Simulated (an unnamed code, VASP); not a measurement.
Two plane-wave programs on CuGe4

INCAR

```
SYSTEM = CuGe4
PREC = Accurate
ENCUT = 520
EDIFF = 1E-7
ISMEAR = 0
SIGMA = 0.1
LREAL = .FALSE.
LASPH = .TRUE.
NELM = 80
ALGO = Normal
ISIF = 2
LWAVE = .FALSE.
LCHARG = .TRUE.
LDIPOL = .TRUE.
IDIPOL = 3
DIPOL = 0.5 0.5 0.328
GGA = PE
IVDW = 12
LELF = .TRUE.
LVHAR = .TRUE.
LVACPOTAV = .TRUE.
NBANDS = 42
```

File KPOINTS:

```
Automatic mesh
0
G
  9 9 1
  0 0 0
```

The input POSCAR:

```
CuGe4
1.0
    4.0303587907      0.0000000000      0.0000000000
   -2.0151793953      3.4903930991      0.0000000000
    0.0000000000      0.0000000000     21.5984135941
Ge Cu
4 1
Direct
    0.3333333333      0.6666666667      0.1851987871
    0.0000000000      0.0000000000      0.2232892486
    0.0000000000      0.0000000000      0.3443139717
    0.6666666667      0.3333333333      0.3795840634
    0.6666666667      0.7777777778      0.5092232143
```

Input for the unnamed code:

```yaml
crystal:
  lattice:
    - [4.0303587933, 0.0, 0.0]
    - [-2.0151793967, 3.4903931014, 0.0]
    - [0.0, 0.0, 21.5984134729]
  atoms:
    - { symbol: Ge, position: [0.3333333333, 0.6666666667, 0.1851987881] }
    - { symbol: Ge, position: [0.0, 0.0, 0.2232892499] }
    - { symbol: Ge, position: [0.0, 0.0, 0.3443139757] }
    - { symbol: Ge, position: [0.6666666667, 0.3333333333, 0.3795840599] }
    - { symbol: Cu, position: [0.6666666667, 0.7777777778, 0.5092232115] }
basis:
  ecutwfc: 420
kpoints:
  mp_grid: { grid: [9, 9, 1] }
hamiltonian:
  xc: pbe
  pseudopotentials: { kind: paw, paw: { folder: soft_1 } }
  dispersion: d3bj
scf:
  occupations: { method: gaussian, width: 0.1 }
output:
  forces: true
  eigenvalues: true
efield:
  axis: 3
  dipole_correction: true
  ramp_width: 0.04
```

Alike in both runs: task single point; functional PBE; dispersion D3(BJ); k mesh 9 × 9 × 1; occupations gaussian, width 0.1 eV; no spin polarisation.

```csv
,VASP,unnamed code
version,VASP 6.6.1,unnamed code
potentials or method,"VASP PAW PBE potentials, release 64 (Ge_d, Cu)","scalar-relativistic, plane waves, PAW"
plane-wave cutoff (eV),520,420
valence electrons in the cell,67,75
```

```csv
,VASP,unnamed code,unnamed code less VASP
gap on the k mesh at the Fermi level (eV),none,none,-
rms of the force components (eV/Å),0.313,0.313,+0.0009
"work function, face that differs most (eV)",4.51,4.51,+0.007
```

Atom by atom the forces differ by 0.001 eV/Å (rms over components). A gap of «none» marks a metal or a gap that the smearing closes. VASP's potentials hold 67 valence electrons a cell and the unnamed code's 75, so a difference there can come from the potentials and not from the codes.

How long it took:

|  | unnamed code | VASP |
| --- | --- | --- |
| wall time | 57 s | not given |
| run on | 1 thread | 1 core |
| processor | Arm Neoverse V2 | Intel Xeon Platinum 8488C (Sapphire Rapids) |
| launch command | `dft run input.yaml --threads 1 --pin off --max-ram 3072MiB --backend cpu --events-out ev --progress --plain --runs-dir out` | `mpirun -np 1 vasp_std > vasp.out` |

Each run was timed once on a host shared with other jobs, which can slow it. A time includes anything else that the run computed. The unnamed code was a development build. These times show the scale of the cost.
